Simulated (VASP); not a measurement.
# Si2WAu2 (I4/mmm) in VASP: single point with PBE

Aim: the single point of Si2WAu2 with PBE.

Program: VASP 6.6.1. These are calculated values, not measurements. Logs are shortened: lines on timing, memory, paths and dates and some standing lists are left out, and cuts for length are marked.

## Step 1: The cell of the first run

Symmetry: I4/mmm, No. 139, tetragonal system. The conventional cell has a = 4.210 Å, b = 4.210 Å, c = 9.721 Å, α = 90.00°, β = 90.00°, γ = 90.00°. Within 4.3 Å of W (site symmetry 4/mmm) lie 10 Si at 3.20 to 3.68 Å and 8 Au at 3.22 Å and 4 W at 4.21 Å. Au (site symmetry -4m2) has 4 Si at 2.45 Å and 4 Au at 2.98 Å and 4 W at 3.22 Å within 3.3 Å. Si (site symmetry 4mm) has 1 Si at 2.35 Å and 4 Au at 2.45 Å and 4 W at 3.20 Å within 3.3 Å.

## Step 2: Single point, PBE

Input file POSCAR:

```
Si2WAu2
1.0
    0.0000000000      4.2096440000      0.0000000000
    4.2096440000      0.0000000000      0.0000000000
    2.1048220000      2.1048220000     -4.8605700000
W Au Si
1 2 2
Direct
    0.0000000000      0.0000000000      0.0000000000
    0.7500000000      0.2500000000      0.5000000000
    0.2500000000      0.7500000000      0.5000000000
    0.3790000000      0.3790000000      0.2420000000
    0.6210000000      0.6210000000      0.7580000000
```

Input file INCAR.step1:

```
PREC     = Accurate       # precision mode
ENCUT    = 520            # plane-wave cutoff, eV
EDIFF    = 1E-6           # SCF threshold, eV
ISMEAR   = -1             # smearing method
SIGMA    = 0.1            # smearing width, eV
LREAL    = False          # projectors in reciprocal space
LASPH    = True           # aspherical terms in the spheres
NELM     = 60             # most SCF steps
ALGO     = Normal         # electronic algorithm
ISIF     = 2              # what is computed and relaxed
LWAVE    = False          # write WAVECAR
LCHARG   = True           # write CHGCAR
LMAXMIX  = 4              # l up to which the mixer works
GGA      = PE             # functional
NBANDS   = 30             # bands
```

Input file KPOINTS.step1:

```
Automatic mesh
0
Gamma
  9 9 9
```

Input file INCAR.step2:

```
PREC     = Accurate       # precision mode
ENCUT    = 520            # plane-wave cutoff, eV
EDIFF    = 1E-6           # SCF threshold, eV
ISMEAR   = -5             # smearing method
SIGMA    = 0.1            # smearing width, eV
LREAL    = False          # projectors in reciprocal space
LASPH    = True           # aspherical terms in the spheres
NELM     = 60             # most SCF steps
ALGO     = Normal         # electronic algorithm
ISIF     = 2              # what is computed and relaxed
LWAVE    = False          # write WAVECAR
LCHARG   = False          # write CHGCAR
LMAXMIX  = 4              # l up to which the mixer works
GGA      = PE             # functional
LORBIT   = 10             # projections on sites
NBANDS   = 30             # bands
NEDOS    = 2001           # points of the DOS
ICHARG   = 11             # starting density
```

Input file KPOINTS.step2:

```
Automatic mesh
0
Gamma
  14 14 14
```

Potentials or basis: VASP PAW PBE potentials, release 64 (W_sv, Au, Si).

The run is started by

```sh
$ cat potpaw_PBE.64/W_sv/POTCAR potpaw_PBE.64/Au/POTCAR potpaw_PBE.64/Si/POTCAR > POTCAR
$ cp INCAR.step1 INCAR
$ cp KPOINTS.step1 KPOINTS
$ mpirun -np 1 vasp_std > vasp.out
$ cp INCAR.step2 INCAR
$ cp KPOINTS.step2 KPOINTS
$ mpirun -np 1 vasp_std > vasp.out
```

OUTCAR:

```text
PREC = Accurate
   ENCUT = 520
   EDIFF = 1E-6
   ISMEAR = -5
   LREAL = False
   LASPH = True
   NELM = 60
   ISIF = 2
   GGA = PE
   LORBIT = 10
   ICHARG = 11

 ion  position               nearest neighbor table
   1  0.000  0.000  0.000-   4 3.20   5 3.20   5 3.20   5 3.20   4 3.20   4 3.20   5 3.20   4 3.20
                             2 3.22   3 3.22   3 3.22   2 3.22   3 3.22   2 3.22   3 3.22   2 3.22
   2  0.750  0.250  0.500-   4 2.45   5 2.45   5 2.45   4 2.45   3 2.98   3 2.98   3 2.98   3 2.98
                             1 3.22   1 3.22   1 3.22   1 3.22
   3  0.250  0.750  0.500-   4 2.45   5 2.45   5 2.45   4 2.45   2 2.98   2 2.98   2 2.98   2 2.98
                             1 3.22   1 3.22   1 3.22   1 3.22
   4  0.379  0.379  0.242-   5 2.35   3 2.45   2 2.45   3 2.45   2 2.45   1 3.20   1 3.20   1 3.20
                             1 3.20
   5  0.621  0.621  0.758-   4 2.35   2 2.45   3 2.45   3 2.45   2 2.45   1 3.20   1 3.20   1 3.20
                             1 3.20

  LATTYP: Found a body centered tetragonal cell.
 ALAT       =     4.2096440000
 C/A-ratio  =     2.3092546543

  Lattice vectors:

 A1 = (  -2.1048220000,   2.1048220000,   4.8605700000)
 A2 = (   2.1048220000,  -2.1048220000,   4.8605700000)
 A3 = (   2.1048220000,   2.1048220000,  -4.8605700000)

Analysis of symmetry for initial positions (statically):
=====================================================================
 Subroutine PRICEL returns:
 Original cell was already a primitive cell.

 Routine SETGRP: Setting up the symmetry group for a
 body centered tetragonal supercell.

 Subroutine GETGRP returns: Found 16 space group operations
 (whereof 16 operations were pure point group operations)
 out of a pool of 16 trial point group operations.

The static configuration has the point symmetry D_4h.

Analysis of symmetry for dynamics (positions and initial velocities):
=====================================================================
 Subroutine PRICEL returns:
 Original cell was already a primitive cell.

 Routine SETGRP: Setting up the symmetry group for a
 body centered tetragonal supercell.

 Subroutine GETGRP returns: Found 16 space group operations
 (whereof 16 operations were pure point group operations)
 out of a pool of 16 trial point group operations.

The dynamic configuration has the point symmetry D_4h.

 Subroutine INISYM returns: Found 16 space group operations
 (whereof 16 operations are pure point group operations),
 and found     1 'primitive' translations

[... 113 lines left out ...]
   NELECT =      44.0000    total number of electrons
   NUPDOWN=      -1.0000    fix difference up-down
   EMIN   =  10.00;   EMAX   =-10.00  energy-range for DOS
   EFERMI =   0.00;   METHOD = LEGACY
   ISMEAR =    -5;   SIGMA  =   0.10  broadening in eV -4-tet -1-fermi 0-gaus
   EFERMI_NEDOS =   21; number of points for ismear=-14 and -15
   IALGO  =     38    algorithm
   IMIX   =      4    mixing-type and parameters
     AMIX     =   0.40;   BMIX     =  1.00
     AMIX_MAG =   1.60;   BMIX_MAG =  1.00
  volume/ion in A,a.u.               =      17.23       116.25
  Fermi-wavevector in a.u.,A,eV,Ry     =   1.308679  2.473044 23.301886  1.712640
  Thomas-Fermi vector in A             =   2.439329
   LORBIT       =     10    0 simple, 1 ext, 2 COOP (PROOUT), +10 PAW based schemes
   GGA     = PE    functional components
   LHFCALC =     F    Hartree Fock is set to
   AEXX    =    0.0000 exact exchange contribution
   IVDW    =     0    specifies the selected vdW correction
   LEPSILON=     F    determine dielectric tensor
   LRPA    =     F    only Hartree local field effects (RPA)
 non-spin polarized calculation
 Fermi weights with tetrahedron method with Bloechl corrections
  energy-cutoff  :      520.00
  volume of cell :       86.13
 maximum number of plane-waves:      2340

 number of electron      44.0000001 magnetization

 Free energy of the ion-electron system (eV)
  ---------------------------------------------------
  ext. energy  EPLUGINS =         0.00000000
  ---------------------------------------------------
  free energy    TOTEN  =       -26.04932234 eV

  energy without entropy =      -26.04932234  energy(sigma->0) =      -26.04932234

 E-fermi :   9.7795     XC(G=0): -11.8324

 val. band max:        9.8229949531   @ k =  -0.0714   0.0714   0.0000
 cond. band min:       9.7536433587   @ k =  -0.1429  -0.2857   0.0714
 fundamental gap:     -0.0693515944
 Fermi energy:         9.7794581928

 k-point     1 :       0.0000    0.0000    0.0000
  band No.  band energies     occupation
      1     -64.9144      2.00000
      2     -29.0766      2.00000
      3     -29.0766      2.00000
      4     -29.0113      2.00000
      5      -2.9622      2.00000
      6      -0.1708      2.00000
[... 781 lines left out ...]
     29      14.2353      0.00000
     30      14.8608      0.00000

 [... further k-points ...]

------------------------ aborting loop because EDIFF is reached ----------------------------------------

  FORCE on cell =-STRESS in cart. coord.  units (eV):
  Direction    XX          YY          ZZ          XY          YZ          ZX
  --------------------------------------------------------------------------------------
  -------------------------------------------------------------------------------------
  Total        0.5425492      0.5425492     -3.9482464      0.0000000     -0.0000000     -0.0000000
  in kB       10.0918727     10.0918727    -73.4407136      0.0000000     -0.0000000     -0.0000000
  external PRESSURE =     -17.7523227 kB  Pullay stress =       0.0000000 kB

 VOLUME and BASIS-vectors are now :
 -----------------------------------------------------------------------------
  energy-cutoff  :      520.00
  volume of cell :       86.13
      direct lattice vectors                 reciprocal lattice vectors
     0.000000000  4.209644000  0.000000000     0.000000000  0.237549779  0.102868594
     4.209644000  0.000000000  0.000000000     0.237549779  0.000000000  0.102868594
     2.104822000  2.104822000 -4.860570000     0.000000000  0.000000000 -0.205737187

 POSITION                                       TOTAL-FORCE (eV/Angst)
 -----------------------------------------------------------------------------------
      0.00000      0.00000      0.00000         0.000000     -0.000000      0.000000
      2.10482      4.20964     -2.43029        -0.000000      0.000000      0.000000
      4.20964      2.10482     -2.43029        -0.000000     -0.000000      0.000000
      2.10482      2.10482     -1.17626         0.000000     -0.000000      2.556087
      4.20964      4.20964     -3.68431         0.000000     -0.000000     -2.556087
 -----------------------------------------------------------------------------------
    total drift:                               -0.000000     -0.000000      0.000000

  FREE ENERGIE OF THE ION-ELECTRON SYSTEM (eV)
  ---------------------------------------------------
  free  energy   TOTEN  =       -26.0493223399 eV

  energy  without entropy=      -26.0493223399  energy(sigma->0) =      -26.04932234

 total charge

# of ion       s       p       d       tot
------------------------------------------
    1        2.251   6.060   3.284  11.594
    2        0.662   0.585   8.661   9.908
    3        0.662   0.585   8.661   9.908
    4        0.743   0.833   0.000   1.576
    5        0.743   0.833   0.000   1.576
--------------------------------------------------
tot          5.059   8.896  20.606  34.562
```

OSZICAR.step1:

```text
N       E                     dE             d eps       ncg     rms          rms(c)
DAV:   1     0.308610426402E+03    0.30861E+03   -0.21253E+04  4500   0.144E+03
DAV:   2    -0.155136161889E+02   -0.32412E+03   -0.31177E+03  4866   0.358E+02
DAV:   3    -0.292666816143E+02   -0.13753E+02   -0.13285E+02  5636   0.672E+01
DAV:   4    -0.294855252011E+02   -0.21884E+00   -0.21810E+00  5088   0.850E+00
DAV:   5    -0.294894186551E+02   -0.38935E-02   -0.38922E-02  5492   0.112E+00    0.204E+01
DAV:   6    -0.262737448916E+02    0.32157E+01   -0.13784E+01  5022   0.256E+01    0.107E+01
DAV:   7    -0.262612681691E+02    0.12477E-01   -0.15167E+00  4976   0.589E+00    0.818E+00
DAV:   8    -0.261869484417E+02    0.74320E-01   -0.75464E-01  5000   0.402E+00    0.286E+00
DAV:   9    -0.261372577561E+02    0.49691E-01   -0.16083E-01  4962   0.182E+00    0.441E-01
DAV:  10    -0.261366739191E+02    0.58384E-03   -0.52580E-03  5192   0.451E-01    0.302E-01
DAV:  11    -0.261366623440E+02    0.11575E-04   -0.63878E-04  5028   0.119E-01    0.630E-02
DAV:  12    -0.261366685770E+02   -0.62330E-05   -0.23268E-05  5588   0.266E-02    0.159E-02
DAV:  13    -0.261366669557E+02    0.16213E-05   -0.27155E-06  3776   0.105E-02    0.632E-03
DAV:  14    -0.261366663574E+02    0.59822E-06   -0.93109E-07  2970   0.462E-03
   1 F= -.26136666E+02 E0= -.26054901E+02  d E =-.163532E+00
```

Wall time 10 min (1 thread of Intel Xeon 8481C, shared host); peak memory 0.65 GiB.

Results:

* Valence electrons inside the program's atomic spheres: W 11.59; Au 9.91; Si 1.58

Caveat: spin-orbit coupling is left out, which moves the levels of the heavy elements.
